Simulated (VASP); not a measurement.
# MoH3 (P1) in VASP: notebook

The runs below take MoH3 through single point, relaxation of cell and atoms, with PBE.

All numbers are computed with VASP 6.6.1; they aren't measurements. Logs are shortened: lines on timing, memory, paths and dates and some standing lists are left out, and cuts for length are marked.

### 1 The cell of the first run

The typed cell holds 8 atoms: a = 2.975 Å, b = 4.373 Å, c = 4.690 Å, α = 115.31°, β = 94.91°, γ = 90.87°.

### 2 Single point, PBE

Contents of INCAR:

```
ALGO     = Normal         # electronic algorithm
EDIFF    = 1E-6           # SCF threshold, eV
ENCUT    = 500            # plane-wave cutoff, eV
GGA      = PE             # functional
GGA_COMPAT= False        
ISIF     = 2              # what is computed and relaxed
ISMEAR   = 0              # smearing method
LASPH    = True           # aspherical terms in the spheres
LCHARG   = False          # write CHGCAR
LREAL    = False          # projectors in reciprocal space
LWAVE    = False          # write WAVECAR
NBANDS   = 27             # bands
NELM     = 120            # most SCF steps
PREC     = Accurate       # precision mode
SIGMA    = 0.1            # smearing width, eV
```

Contents of KPOINTS:

```
k-points
0
Gamma
  6 4 4
```

Contents of POSCAR:

```
MoH3
1.0
    2.9754386952      0.0000000000      0.0000000000
   -0.0663438943      4.3720432998      0.0000000000
   -0.4013674512     -2.0114259943      4.2181171088
H Mo
6 2
Direct
    0.1038123240      0.3748460112      0.0784986808
    0.1074780105      0.9161115683      0.3071523775
    0.7652911214      0.6397424980      0.6937326793
    0.4065990805      0.7603714518      0.9685053079
    0.7017480060      0.0709329147      0.6915007168
    0.5729898313      0.2429209519      0.3007415074
    0.2304338555      0.3387678254      0.6572999787
    0.6116477707      0.6563067784      0.3025687518
```

Potentials or basis: VASP PAW PBE potentials, release 64 (H, Mo_sv).

The run is started by

```bash
> cat potpaw_PBE.64/H/POTCAR potpaw_PBE.64/Mo_sv/POTCAR > POTCAR
> mpirun -np 1 vasp_std > vasp.out
```

OUTCAR:

```text
EDIFF = 1E-6
   ENCUT = 500
   GGA = PE
   ISIF = 2
   ISMEAR = 0
   LASPH = True
   LREAL = False
   NELM = 120
   PREC = Accurate

 ion  position               nearest neighbor table
   1  0.104  0.375  0.078-   8 1.86   7 1.98   8 1.99
   2  0.107  0.916  0.307-   8 1.84   7 1.88   8 1.89
   3  0.765  0.640  0.694-   8 1.88   7 1.89   7 2.00
   4  0.407  0.760  0.969-   7 1.83   8 1.87
   5  0.702  0.071  0.692-   7 1.88   8 1.94   7 2.00
   6  0.573  0.243  0.301-   8 1.81   7 1.93
   7  0.230  0.339  0.657-   4 1.83   2 1.88   5 1.88   3 1.89   6 1.93   1 1.98   3 2.00   5 2.00
                             8 2.85   8 2.87   8 3.02   8 3.10   8 3.18   8 3.45
   8  0.612  0.656  0.303-   6 1.81   2 1.84   1 1.86   4 1.87   3 1.88   2 1.89   5 1.94   1 1.99
                             7 2.85   7 2.87   7 3.02   7 3.10   7 3.18   7 3.45

  LATTYP: Found a triclinic cell.
 ALAT       =     4.3725466410
 B/A-ratio  =     1.2010020407
 C/A-ratio  =     1.3572571099
 COS(alpha) =     0.0097630624
 COS(beta)  =     0.4065243525
 COS(gamma) =     0.8240412029

  Lattice vectors:

 A1 = (   0.0663438943,  -4.3720432998,   0.0000000000)
 A2 = (  -2.9090948009,  -4.3720432998,   0.0000000000)
 A3 = (   3.4431500407,  -2.3606173055,  -4.2181171088)

Analysis of symmetry for initial positions (statically):
=====================================================================
 Subroutine PRICEL returns:
 Original cell was already a primitive cell.

 Routine SETGRP: Setting up the symmetry group for a
 triclinic supercell.

 Subroutine GETGRP returns: Found  1 space group operations
 (whereof  1 operations were pure point group operations)
 out of a pool of  2 trial point group operations.

The static configuration has the point symmetry C_1 .

Analysis of symmetry for dynamics (positions and initial velocities):
=====================================================================
 Subroutine PRICEL returns:
 Original cell was already a primitive cell.

 Routine SETGRP: Setting up the symmetry group for a
 triclinic supercell.

 Subroutine GETGRP returns: Found  1 space group operations
 (whereof  1 operations were pure point group operations)
 out of a pool of  2 trial point group operations.

The dynamic configuration has the point symmetry C_1 .

 Subroutine INISYM returns: Found  1 space group operations
 (whereof  1 operations are pure point group operations),
 and found     1 'primitive' translations

----------------------------------------------------------------------------------------

                                     Primitive cell

  volume of cell :      54.8724

  direct lattice vectors                    reciprocal lattice vectors
     2.975438695  0.000000000  0.000000000     0.336084895  0.005099945  0.034411491
    -0.066343894  4.372043300  0.000000000     0.000000000  0.228726006  0.109068909
    -0.401367451 -2.011425994  4.218117109     0.000000000  0.000000000  0.237072602

  length of vectors
     2.975438695  4.372546641  4.690356309     0.337880477  0.253400104  0.237072602

  position of ions in fractional coordinates (direct lattice)
     0.103812324  0.374846011  0.078498681
     0.107478011  0.916111568  0.307152378
     0.765291121  0.639742498  0.693732679
     0.406599081  0.760371452  0.968505308
     0.701748006  0.070932915  0.691500717
     0.572989831  0.242920952  0.300741507
     0.230433856  0.338767825  0.657299979
     0.611647771  0.656306778  0.302568752

  ion indices of the primitive-cell ions
   primitive index   ion index
                 1           1
                 2           2
                 3           3
                 4           4
                 5           5
                 6           6
                 7           7
                 8           8

----------------------------------------------------------------------------------------

 KPOINTS: k-points

Automatic generation of k-mesh.
 Grid dimensions read from file:
 generate k-points for:    6    4    4

 Generating k-lattice:

  Cartesian coordinates                     Fractional coordinates (reciprocal lattice)
     0.056014149  0.000849991  0.005735249     0.166666667  0.000000000  0.000000000
     0.000000000  0.057181501  0.027267227     0.000000000  0.250000000  0.000000000
     0.000000000  0.000000000  0.059268151     0.000000000  0.000000000  0.250000000

  Length of vectors
     0.056313413  0.063350026  0.059268151

  Shift w.r.t. Gamma in fractional coordinates (k-lattice)
     0.000000000  0.000000000  0.000000000

 Subroutine IBZKPT returns following result:
 ===========================================

 Found     52 irreducible k-points:

 Following reciprocal coordinates:
            Coordinates               Weight
  0.000000  0.000000  0.000000      1.000000
  0.166667  0.000000  0.000000      2.000000
  0.333333 -0.000000  0.000000      2.000000
  0.500000  0.000000  0.000000      1.000000
  0.000000  0.250000  0.000000      2.000000
  0.166667  0.250000 -0.000000      2.000000
[... 16 lines left out ...]
  0.333333  0.250000  0.250000      2.000000
  0.500000  0.250000  0.250000      2.000000
 [... further k-points ...]
   k-points           NKPTS =     52   k-points in BZ     NKDIM =     52   number of bands    NBANDS=     27
   number of dos      NEDOS =    301   number of ions     NIONS =      8
   total plane-waves  NPLWV =  27648
   dimension x,y,z NGX =    24 NGY =   32 NGZ =   36
   dimension x,y,z NGXF=    48 NGYF=   64 NGZF=   72
   ions per type =               6   2
   NGX,Y,Z   is equivalent  to a cutoff of  13.41, 12.17, 12.76 a.u.
   NGXF,Y,Z  is equivalent  to a cutoff of  26.82, 24.33, 25.52 a.u.
 SYSTEM =  unknown system
   PREC   = accura    normal or accurate (medium, high low for compatibility)
   ISTART =      0    job   : 0-new  1-cont  2-samecut
   ICHARG =      2    charge: 1-file 2-atom 10-const
   ISPIN  =      1    spin polarized calculation?
   LNONCOLLINEAR =      F non collinear calculations
   LSORBIT =      F    spin-orbit coupling
   LASPH  =      T    aspherical Exc in radial PAW
   ENCUT  =  500.0 eV  36.75 Ry    6.06 a.u.   5.42  7.97  8.55*2*pi/ulx,y,z
   NELM   =    120;   NELMIN=  2; NELMDL= -5     # of ELM steps
   EDIFF  = 0.1E-05   stopping-criterion for ELM
   LREAL  =      F    real-space projection
   EDIFFG = 0.1E-04   stopping-criterion for IOM
   NSW    =      0    number of steps for IOM
   IBRION =     -1    ionic relax: 0-MD 1-quasi-New 2-CG
   NFREE  =      0    steps in history (QN), initial steepest desc. (CG)
   ISIF   =      2    stress and relaxation
   ISYM   =      2    0-nonsym 1-usesym 2-fastsym
   POTIM  = 0.5000    time-step for ionic-motion
   TEBEG  =    0.0;   TEEND  =   0.0 temperature during run
   PSTRESS=    0.0 pullay stress
   NELECT =      34.0000    total number of electrons
   NUPDOWN=      -1.0000    fix difference up-down
   EMIN   =  10.00;   EMAX   =-10.00  energy-range for DOS
   EFERMI =   0.00;   METHOD = LEGACY
   ISMEAR =     0;   SIGMA  =   0.10  broadening in eV -4-tet -1-fermi 0-gaus
   EFERMI_NEDOS =   21; number of points for ismear=-14 and -15
   IALGO  =     38    algorithm
   IMIX   =      4    mixing-type and parameters
     AMIX     =   0.40;   BMIX     =  1.00
     AMIX_MAG =   1.60;   BMIX_MAG =  1.00
  volume/ion in A,a.u.               =       6.86        46.29
  Fermi-wavevector in a.u.,A,eV,Ry     =   1.395671  2.637436 26.502761  1.947898
  Thomas-Fermi vector in A             =   2.519100
   LORBIT       =      0    0 simple, 1 ext, 2 COOP (PROOUT), +10 PAW based schemes
   GGA     = PE    functional components
   LHFCALC =     F    Hartree Fock is set to
   AEXX    =    0.0000 exact exchange contribution
   IVDW    =     0    specifies the selected vdW correction
   LEPSILON=     F    determine dielectric tensor
   LRPA    =     F    only Hartree local field effects (RPA)
 non-spin polarized calculation
 Gauss-broadening in eV      SIGMA  =   0.10
  energy-cutoff  :      500.00
  volume of cell :       54.87
 maximum number of plane-waves:      1412
 NGX is ok and might be reduce to    24

 number of electron      33.9999999 magnetization

 Free energy of the ion-electron system (eV)
  ---------------------------------------------------
  ext. energy  EPLUGINS =         0.00000000
  ---------------------------------------------------
  free energy    TOTEN  =       -40.50893766 eV

  energy without entropy =      -40.49339738  energy(sigma->0) =      -40.50116752

 E-fermi :   7.6293     XC(G=0): -11.6075

 val. band max:        7.6274436697   @ k =   0.0000   0.2500   0.0000
 cond. band min:       7.6417243639   @ k =   0.5000   0.0000   0.2500
 fundamental gap:      0.0142806942
 Fermi energy:         7.6292874395

 k-point     1 :       0.0000    0.0000    0.0000
  band No.  band energies     occupation
      1     -53.8274      2.00000
      2     -53.7102      2.00000
      3     -28.1910      2.00000
      4     -28.0771      2.00000
      5     -27.7713      2.00000
      6     -27.7301      2.00000
[... 19 lines left out ...]
     26      16.0453      0.00000
     27      18.2388      0.00000

 k-point     2 :       0.1667    0.0000    0.0000
  band No.  band energies     occupation
      1     -53.8115      2.00000
      2     -53.7044      2.00000
      3     -28.1663      2.00000
      4     -28.0443      2.00000
      5     -27.8343      2.00000
      6     -27.7619      2.00000
[... 19 lines left out ...]
     26      15.6205      0.00000
     27      16.5158      0.00000

 k-point     3 :       0.3333   -0.0000    0.0000
  band No.  band energies     occupation
      1     -53.7776      2.00000
      2     -53.6945      2.00000
      3     -28.1347      2.00000
      4     -28.0416      2.00000
      5     -27.9773      2.00000
      6     -27.9200      2.00000
[... 594 lines left out ...]
      1     -53.7549      2.00000
      2     -53.7171      2.00000
      3     -28.1800      2.00000
      4     -28.0995      2.00000
      5     -28.0087      2.00000
      6     -27.8183      2.00000
[... 19 lines left out ...]
     26      16.8972      0.00000
     27      17.8368      0.00000

 k-point    24 :       0.5000    0.2500    0.2500
  band No.  band energies     occupation
      1     -53.7467      2.00000
      2     -53.7032      2.00000
      3     -28.2477      2.00000
      4     -28.2071      2.00000
      5     -27.9830      2.00000
      6     -27.8332      2.00000
[... 19 lines left out ...]
     26      16.0431      0.00000
     27      16.8141      0.00000

 [... further k-points ...]

------------------------ aborting loop because EDIFF is reached ----------------------------------------

  FORCE on cell =-STRESS in cart. coord.  units (eV):
  Direction    XX          YY          ZZ          XY          YZ          ZX
  --------------------------------------------------------------------------------------
  -------------------------------------------------------------------------------------
  Total        0.4367760     -0.0424447     -0.2777575      0.0474249      0.0718326     -0.0576872
  in kB       12.7530836     -1.2393089     -8.1100277      1.3847216      2.0973834     -1.6843630
  external PRESSURE =       1.1345823 kB  Pullay stress =       0.0000000 kB

 VOLUME and BASIS-vectors are now :
 -----------------------------------------------------------------------------
  energy-cutoff  :      500.00
  volume of cell :       54.87
      direct lattice vectors                 reciprocal lattice vectors
     2.975438695  0.000000000  0.000000000     0.336084895  0.005099945  0.034411491
    -0.066343894  4.372043300  0.000000000     0.000000000  0.228726006  0.109068909
    -0.401367451 -2.011425994  4.218117109     0.000000000  0.000000000  0.237072602

 POSITION                                       TOTAL-FORCE (eV/Angst)
 -----------------------------------------------------------------------------------
      0.25251      1.48095      0.33112        -0.020224      0.012916     -0.005719
      0.13573      3.38747      1.29560        -0.005932      0.033955      0.007121
      1.95619      1.40159      2.92625         0.008236      0.023422     -0.006133
      0.77064      1.37630      4.08527        -0.001810     -0.007671     -0.009952
      1.80576     -1.08078      2.91683         0.004560     -0.012925      0.012547
      1.56807      0.45714      1.26856         0.006451     -0.011274      0.006771
      0.39935      0.15900      2.77257        -0.120040     -0.054147     -0.121848
      1.65494      2.26081      1.27627         0.128759      0.015725      0.117213
 -----------------------------------------------------------------------------------
    total drift:                                0.000016     -0.000030      0.000039

  FREE ENERGIE OF THE ION-ELECTRON SYSTEM (eV)
  ---------------------------------------------------
  free  energy   TOTEN  =       -40.5089376563 eV

  energy  without entropy=      -40.4933973822  energy(sigma->0) =      -40.50116752
```

Wall time 89 s (1 thread of Intel Xeon (Emerald Rapids), shared host); peak memory 0.2 GiB.

What came out:

* Free energy: -40.5089 eV
* Pressure: 0.1 GPa
* Largest force: 0.179 eV/Å
* Band gap on the k mesh: zero (bands 17 and 18 overlap by 1.32 eV)

Forces on the atoms (eV/Å):
```
H   -0.020  0.013 -0.006
H   -0.006  0.034  0.007
H    0.008  0.023 -0.006
H   -0.002 -0.008 -0.010
H    0.005 -0.013  0.013
H    0.006 -0.011  0.007
Mo  -0.120 -0.054 -0.122
Mo   0.129  0.016  0.117
```

Levels at points of the mesh, in eV from the Fermi level:
```csv
k point,band 14,band 15,band 16,band 17,band 18,band 19,band 20,band 21
"(0.00, 0.00, 0.00)",-3.22,-2.20,-0.74,-0.12,0.62,1.05,1.44,1.61
"(0.50, 0.00, 0.00)",-3.42,-2.15,-0.81,0.74,1.04,1.55,2.63,3.31
"(0.00, 0.50, 0.00)",-2.55,-2.02,-1.50,-0.66,-0.58,0.58,1.12,1.34
"(0.50, 0.50, 0.00)",-3.02,-2.24,-1.91,-0.83,0.07,1.84,2.12,3.79
"(0.00, 0.00, 0.50)",-3.64,-2.43,-1.70,-0.79,0.35,0.48,1.30,1.56
"(0.50, 0.00, 0.50)",-4.10,-2.57,-2.01,-0.57,0.41,1.03,2.44,3.62
"(0.00, 0.50, 0.50)",-4.04,-2.15,-0.89,-0.78,-0.51,0.79,1.14,1.23
"(0.50, 0.50, 0.50)",-3.75,-2.41,-1.76,-0.23,0.11,1.32,1.89,3.59
```

Caveat: the k points lie up to 0.40 Å⁻¹ apart, too coarse for converged energies and pressures of a metal.

(Part 1 of 2 ends here.)

The gap in the log of VASP goes by the Fermi energy; the results here count the filled bands.